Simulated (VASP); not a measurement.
# Sb5S2 (F-43m) in VASP: single point with PBE

Aim: the single point of Sb5S2 with PBE.

Everything below comes from runs of VASP 6.6.1. Logs are shortened: lines on timing, memory, paths and dates and some standing lists are left out, and cuts for length are marked.

## (1) The cell of the first run

Symmetry: F-43m, No. 216, cubic system. Conventional cell: a = 10.151 Å, b = 10.151 Å, c = 10.151 Å, α = 90.00°, β = 90.00°, γ = 90.00°. Within 5.6 Å of Sb (site symmetry -43m) lie 12 Sb at 4.29 Å and 8 S at 4.40 Å. Within 3.4 Å of Sb (site symmetry 3m) lie 1 S at 2.59 Å and 3 Sb at 2.96 Å. S (site symmetry -43m) has 4 Sb at 2.59 Å within 3.4 Å. S (site symmetry -43m) has 16 Sb at 4.16 to 4.40 Å and 6 S at 5.08 Å within 5.5 Å.

The cell was generated, and may not be a known phase.

## (2) Single point, PBE

Input file INCAR:

```
  PREC = Accurate
  ENCUT = 500
  EDIFF = 1E-6
  ISMEAR = 0
  SIGMA = 0.2
  LREAL = False
  LASPH = True
  NELM = 120
  ALGO = Normal
  ISIF = 2
  LWAVE = False
  LCHARG = True
  GGA = PE
  LELF = True
  LVHAR = True
  NBANDS = 28
  GGA_COMPAT = False
```

Input file KPOINTS:

```
Automatic mesh
0
Gamma
  3 3 3
```

Input file POSCAR:

```
Sb5S2
1.0
    0.0000000000      5.0755360539      5.0755360539
    5.0755360539      0.0000000000      5.0755360539
    5.0755360539      5.0755360539      0.0000000000
Sb S
5 2
Direct
    0.5000000000      0.5000000000      0.5000000000
    0.1029356702      0.1029356702      0.1029356702
    0.1029356702      0.1029356702      0.6911929893
    0.1029356702      0.6911929893      0.1029356702
    0.6911929893      0.1029356702      0.1029356702
    0.2500000000      0.2500000000      0.2500000000
    0.7500000000      0.7500000000      0.7500000000
```

Potentials or basis: VASP PAW PBE potentials, release 64 (Sb, S).

Run with:

```bash
cat potpaw_PBE.64/Sb/POTCAR potpaw_PBE.64/S/POTCAR > POTCAR
mpirun -np 1 vasp_std > vasp.out
```

OUTCAR:

```text
PREC = Accurate
   ENCUT = 500
   EDIFF = 1E-6
   ISMEAR = 0
   LREAL = False
   LASPH = True
   NELM = 120
   ISIF = 2
   GGA = PE

 ion  position               nearest neighbor table
   1  0.500  0.500  0.500-
   2  0.103  0.103  0.103-   6 2.59   4 2.96   5 2.96   3 2.96
   3  0.103  0.103  0.691-   6 2.59   4 2.96   5 2.96   2 2.96
   4  0.103  0.691  0.103-   6 2.59   3 2.96   5 2.96   2 2.96
   5  0.691  0.103  0.103-   6 2.59   3 2.96   4 2.96   2 2.96
   6  0.250  0.250  0.250-   3 2.59   4 2.59   5 2.59   2 2.59
   7  0.750  0.750  0.750-

  LATTYP: Found a face centered cubic cell.
 ALAT       =    10.1510721078

  Lattice vectors:

 A1 = (   0.0000000000,   5.0755360539,   5.0755360539)
 A2 = (   5.0755360539,   0.0000000000,   5.0755360539)
 A3 = (   5.0755360539,   5.0755360539,   0.0000000000)

Analysis of symmetry for initial positions (statically):
=====================================================================
 Subroutine PRICEL returns:
 Original cell was already a primitive cell.

 Routine SETGRP: Setting up the symmetry group for a
 face centered cubic supercell.

 Subroutine GETGRP returns: Found 24 space group operations
 (whereof 24 operations were pure point group operations)
 out of a pool of 48 trial point group operations.

The static configuration has the point symmetry T_d .

Analysis of symmetry for dynamics (positions and initial velocities):
=====================================================================
 Subroutine PRICEL returns:
 Original cell was already a primitive cell.

 Routine SETGRP: Setting up the symmetry group for a
 face centered cubic supercell.

 Subroutine GETGRP returns: Found 24 space group operations
 (whereof 24 operations were pure point group operations)
 out of a pool of 48 trial point group operations.

The dynamic configuration has the point symmetry T_d .

 Subroutine INISYM returns: Found 24 space group operations
 (whereof 24 operations are pure point group operations),
 and found     1 'primitive' translations

----------------------------------------------------------------------------------------

                                     Primitive cell

  volume of cell :     261.5024

  direct lattice vectors                    reciprocal lattice vectors
     0.000000000  5.075536054  5.075536054    -0.098511762  0.098511762  0.098511762
     5.075536054  0.000000000  5.075536054     0.098511762 -0.098511762  0.098511762
     5.075536054  5.075536054  0.000000000     0.098511762  0.098511762 -0.098511762

  length of vectors
     7.177891924  7.177891924  7.177891924     0.170627377  0.170627377  0.170627377

  position of ions in fractional coordinates (direct lattice)
     0.500000000  0.500000000  0.500000000
     0.102935670  0.102935670  0.102935670
     0.102935670  0.102935670  0.691192989
     0.102935670  0.691192989  0.102935670
     0.691192989  0.102935670  0.102935670
     0.250000000  0.250000000  0.250000000
     0.750000000  0.750000000  0.750000000

  ion indices of the primitive-cell ions
   primitive index   ion index
                 1           1
                 2           2
                 3           3
                 4           4
                 5           5
                 6           6
                 7           7

----------------------------------------------------------------------------------------

 KPOINTS: Automatic mesh

Automatic generation of k-mesh.
 Grid dimensions read from file:
 generate k-points for:    3    3    3

 Generating k-lattice:

  Cartesian coordinates                     Fractional coordinates (reciprocal lattice)
    -0.032837254  0.032837254  0.032837254     0.333333333  0.000000000  0.000000000
     0.032837254 -0.032837254  0.032837254     0.000000000  0.333333333  0.000000000
     0.032837254  0.032837254 -0.032837254     0.000000000  0.000000000  0.333333333

  Length of vectors
     0.056875792  0.056875792  0.056875792

  Shift w.r.t. Gamma in fractional coordinates (k-lattice)
     0.000000000  0.000000000  0.000000000

 Subroutine IBZKPT returns following result:
 ===========================================

 Found      4 irreducible k-points:

 Following reciprocal coordinates:
            Coordinates               Weight
  0.000000  0.000000  0.000000      1.000000
  0.333333  0.000000  0.000000      8.000000
  0.333333  0.333333  0.000000      6.000000
 -0.333333  0.333333  0.000000     12.000000
   k-points           NKPTS =      4   k-points in BZ     NKDIM =      4   number of bands    NBANDS=     28
   number of dos      NEDOS =    301   number of ions     NIONS =      7
   total plane-waves  NPLWV = 157464
   dimension x,y,z NGX =    54 NGY =   54 NGZ =   54
   dimension x,y,z NGXF=   108 NGYF=  108 NGZF=  108
   ions per type =               5   2
   NGX,Y,Z   is equivalent  to a cutoff of  12.51, 12.51, 12.51 a.u.
   NGXF,Y,Z  is equivalent  to a cutoff of  25.01, 25.01, 25.01 a.u.
 SYSTEM =  unknown system
   PREC   = accura    normal or accurate (medium, high low for compatibility)
   ISTART =      0    job   : 0-new  1-cont  2-samecut
   ICHARG =      2    charge: 1-file 2-atom 10-const
   ISPIN  =      1    spin polarized calculation?
   LNONCOLLINEAR =      F non collinear calculations
   LSORBIT =      F    spin-orbit coupling
   LASPH  =      T    aspherical Exc in radial PAW
   ENCUT  =  500.0 eV  36.75 Ry    6.06 a.u.  13.09 13.09 13.09*2*pi/ulx,y,z
   NELM   =    120;   NELMIN=  2; NELMDL= -5     # of ELM steps
   EDIFF  = 0.1E-05   stopping-criterion for ELM
   LREAL  =      F    real-space projection
[... 7 lines left out ...]
   TEBEG  =    0.0;   TEEND  =   0.0 temperature during run
   PSTRESS=    0.0 pullay stress
   NELECT =      37.0000    total number of electrons
   NUPDOWN=      -1.0000    fix difference up-down
   EMIN   =  10.00;   EMAX   =-10.00  energy-range for DOS
   EFERMI =   0.00;   METHOD = LEGACY
   ISMEAR =     0;   SIGMA  =   0.20  broadening in eV -4-tet -1-fermi 0-gaus
   EFERMI_NEDOS =   21; number of points for ismear=-14 and -15
   IALGO  =     38    algorithm
   IMIX   =      4    mixing-type and parameters
     AMIX     =   0.40;   BMIX     =  1.00
     AMIX_MAG =   1.60;   BMIX_MAG =  1.00
  volume/ion in A,a.u.               =      37.36       252.10
  Fermi-wavevector in a.u.,A,eV,Ry     =   0.853068  1.612064  9.901293  0.727724
  Thomas-Fermi vector in A             =   1.969453
   LORBIT       =      0    0 simple, 1 ext, 2 COOP (PROOUT), +10 PAW based schemes
   GGA     = PE    functional components
   LHFCALC =     F    Hartree Fock is set to
   AEXX    =    0.0000 exact exchange contribution
   IVDW    =     0    specifies the selected vdW correction
   LEPSILON=     F    determine dielectric tensor
   LRPA    =     F    only Hartree local field effects (RPA)
 non-spin polarized calculation
 Gauss-broadening in eV      SIGMA  =   0.20
  energy-cutoff  :      500.00
  volume of cell :      261.50
 maximum number of plane-waves:      6650
 NGX is ok and might be reduce to    54

 number of electron      37.0000003 magnetization

 Free energy of the ion-electron system (eV)
  ---------------------------------------------------
  ext. energy  EPLUGINS =         0.00000000
  ---------------------------------------------------
  free energy    TOTEN  =       -21.95847141 eV

  energy without entropy =      -21.74252186  energy(sigma->0) =      -21.85049664

 E-fermi :   3.1951     XC(G=0):  -8.1869

 val. band max:        3.1643659624   @ k =   0.3333   0.0000   0.0000
 cond. band min:       3.2994829860   @ k =  -0.3333   0.3333   0.0000
 fundamental gap:      0.1351170236
 Fermi energy:         3.1951393377

 k-point     1 :       0.0000    0.0000    0.0000
  band No.  band energies     occupation
      1     -10.9939      2.00000
      2      -7.8804      2.00000
      3      -7.1675      2.00000
      4      -5.3557      2.00000
      5      -5.3557      2.00000
      6      -5.3557      2.00000
      7      -5.2049      2.00000
      8      -1.3884      2.00000
      9      -1.3884      2.00000
     10      -1.3884      2.00000
     11       1.4226      2.00000
     12       1.6044      2.00000
     13       1.6044      2.00000
     14       2.1523      2.00000
     15       2.1523      2.00000
     16       2.1523      2.00000
     17       2.6494      1.99989
     18       2.6494      1.99989
     19       2.6494      1.99989
     20       4.0755      0.00000
     21       4.0755      0.00000
     22       4.0755      0.00000
     23       5.7352      0.00000
     24       5.7352      0.00000
     25       5.7352      0.00000
     26       6.6518      0.00000
     27       6.6518      0.00000
     28       6.6518      0.00000

 k-point     2 :       0.3333    0.0000    0.0000
  band No.  band energies     occupation
      1     -10.9441      2.00000
      2      -8.1146      2.00000
      3      -7.2310      2.00000
      4      -5.3971      2.00000
      5      -5.3971      2.00000
      6      -5.3493      2.00000
      7      -4.6944      2.00000
      8      -1.6550      2.00000
      9      -1.1354      2.00000
     10      -1.1354      2.00000
     11       1.0910      2.00000
     12       1.3199      2.00000
     13       1.3199      2.00000
     14       2.1283      2.00000
     15       2.1283      2.00000
     16       2.7830      1.99644
     17       2.8135      1.99304
     18       3.1644      1.17226
     19       3.1644      1.17226
     20       3.4538      0.06743
     21       3.7345      0.00014
     22       3.7345      0.00014
     23       4.9993      0.00000
     24       4.9993      0.00000
     25       5.7650      0.00000
     26       6.6862      0.00000
     27       6.9622      0.00000
     28       6.9622      0.00000

 k-point     3 :       0.3333    0.3333    0.0000
  band No.  band energies     occupation
      1     -10.9270      2.00000
      2      -8.1831      2.00000
      3      -7.2486      2.00000
      4      -5.4468      2.00000
      5      -5.4468      2.00000
      6      -5.2686      2.00000
      7      -4.5116      2.00000
      8      -2.0750      2.00000
      9      -0.8366      2.00000
     10      -0.8366      2.00000
     11       1.1509      2.00000
     12       1.3302      2.00000
     13       1.6738      2.00000
     14       1.6738      2.00000
     15       2.0143      2.00000
     16       2.7595      1.99793
     17       2.7595      1.99793
     18       2.8433      1.98716
     19       3.3314      0.33534
     20       3.5298      0.01796
     21       3.5298      0.01796
     22       3.8627      0.00000
     23       4.4304      0.00000
     24       5.3504      0.00000
     25       5.3504      0.00000
     26       6.1687      0.00000
     27       7.7474      0.00000
     28       7.7474      0.00000

 k-point     4 :      -0.3333    0.3333    0.0000
  band No.  band energies     occupation
      1     -10.9091      2.00000
      2      -8.2510      2.00000
      3      -7.2642      2.00000
      4      -5.6001      2.00000
      5      -5.4420      2.00000
      6      -5.1321      2.00000
      7      -4.2698      2.00000
      8      -2.3430      2.00000
      9      -0.8073      2.00000
     10      -0.6116      2.00000
     11       1.0844      2.00000
     12       1.3556      2.00000
     13       1.5026      2.00000
     14       1.9016      2.00000
     15       2.2946      2.00000
     16       2.3989      2.00000
     17       2.9585      1.90568
     18       3.0357      1.74050
     19       3.1000      1.49885
     20       3.2995      0.46062
     21       3.5075      0.02722
     22       3.5875      0.00554
     23       4.4610      0.00000
     24       5.1889      0.00000
     25       5.3581      0.00000
     26       6.8281      0.00000
     27       7.4217      0.00000
     28       7.5281      0.00000

------------------------ aborting loop because EDIFF is reached ----------------------------------------

  FORCE on cell =-STRESS in cart. coord.  units (eV):
  Direction    XX          YY          ZZ          XY          YZ          ZX
  --------------------------------------------------------------------------------------
  -------------------------------------------------------------------------------------
  Total       -0.2884541     -0.2884541     -0.2884541     -0.0000000     -0.0000000      0.0000000
  in kB       -1.7673049     -1.7673049     -1.7673049     -0.0000000     -0.0000000      0.0000000
  external PRESSURE =      -1.7673049 kB  Pullay stress =       0.0000000 kB

 VOLUME and BASIS-vectors are now :
 -----------------------------------------------------------------------------
  energy-cutoff  :      500.00
  volume of cell :      261.50
      direct lattice vectors                 reciprocal lattice vectors
     0.000000000  5.075536054  5.075536054    -0.098511762  0.098511762  0.098511762
     5.075536054  0.000000000  5.075536054     0.098511762 -0.098511762  0.098511762
     5.075536054  5.075536054  0.000000000     0.098511762  0.098511762 -0.098511762

 POSITION                                       TOTAL-FORCE (eV/Angst)
 -----------------------------------------------------------------------------------
      5.07554      5.07554      5.07554        -0.000000     -0.000000     -0.000000
      1.04491      1.04491      1.04491         0.008844      0.008844      0.008844
      4.03063      4.03063      1.04491        -0.008844     -0.008844      0.008844
      4.03063      1.04491      4.03063        -0.008844      0.008844     -0.008844
      1.04491      4.03063      4.03063         0.008844     -0.008844     -0.008844
      2.53777      2.53777      2.53777        -0.000000     -0.000000      0.000000
      7.61330      7.61330      7.61330        -0.000000     -0.000000      0.000000
 -----------------------------------------------------------------------------------
    total drift:                                0.000000      0.000000      0.000000

  FREE ENERGIE OF THE ION-ELECTRON SYSTEM (eV)
  ---------------------------------------------------
  free  energy   TOTEN  =       -21.9584714106 eV

  energy  without entropy=      -21.7425218596  energy(sigma->0) =      -21.85049664
```

It took 90 s on 1 thread of Intel Xeon 8481C, shared host; peak memory 0.39 GiB.

What came out:

```yaml
Free_energy: -21.9585 eV
Pressure: -0.2 GPa
Largest_force: 0.015 eV/Å
Band_gap_on_the_k_mesh: zero (an odd number of electrons rules out a gap without spin polarisation)
```

Forces on the atoms (eV/Å):
```
Sb   0.000  0.000  0.000
Sb   0.009  0.009  0.009
Sb  -0.009 -0.009  0.009
Sb  -0.009  0.009 -0.009
Sb   0.009 -0.009 -0.009
S    0.000  0.000  0.000
S    0.000  0.000  0.000
```

Levels at points of the mesh, in eV from the Fermi level:
| k point | band 17 | band 18 | band 19 | band 20 | band 21 | band 22 |
| --- | --- | --- | --- | --- | --- | --- |
| (0.00, 0.00, 0.00) | -0.55 | -0.55 | -0.55 | 0.88 | 0.88 | 0.88 |

Caveat: spin-orbit coupling is left out, which moves the levels of the heavy elements; an odd number of electrons without spin polarisation forces a metal; a magnetic or distorted state may lie lower.

The gap in the log of VASP goes by the Fermi energy; the results here count the filled bands.